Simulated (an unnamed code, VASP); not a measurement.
**KLiF2: VASP beside the unnamed code**

```xyz
4
Lattice="1.6979 0.9803 5.8127 -1.6979 0.9803 5.8127 0.0000 -1.9605 5.8127" Properties=species:S:1:pos:R:3 pbc="T T T"
Li    1.6979    0.9803    5.8127
K     0.0000    0.0000    8.7191
F     0.0000    0.0000    4.6747
F     0.0000    0.0000   12.7635
```

Alike in both runs: task single point; functional PBE; k mesh 8 × 8 × 8; no spin polarisation.

```csv
,VASP,unnamed code
version,VASP 6.6.1,unnamed code
potentials or method,"VASP PAW PBE potentials, release 64 (Li_sv, K_sv, F)","plane waves, PAW"
plane-wave cutoff (eV),520,420
occupations,"gaussian, width 0.01 eV",fixed
valence electrons in the cell,26,26
```

|  | VASP | unnamed code | unnamed code less VASP |
| --- | --- | --- | --- |
| gap on the k mesh at the Fermi level (eV) | 6.10 | 6.11 | +0.013 |
| rms of the force components (eV/Å) | 0.031 | 0.040 | +0.0087 |

Atom by atom the forces differ by 0.009 eV/Å (rms over components).

Noted on VASP's run: the cutoff is under 1.25 times that of the potentials, so the pressure is a little rough.

Time and hardware:

|  | VASP | unnamed code |
| --- | --- | --- |
| wall time | not given | 1.7 s |
| run on | 1 core | 2 threads |
| processor | Intel Xeon 8259CL | Arm Neoverse V1 |
| launch command | `mpirun -np 1 vasp_std > vasp.out` | `dft run input.yaml --threads 2 --pin off --max-ram 2764MiB --backend cpu --events-out ev --progress --plain --runs-dir out` |

Each run was timed once on a shared host, so it is rough. A run may also have computed things that aren't shown. The unnamed code was a development build.
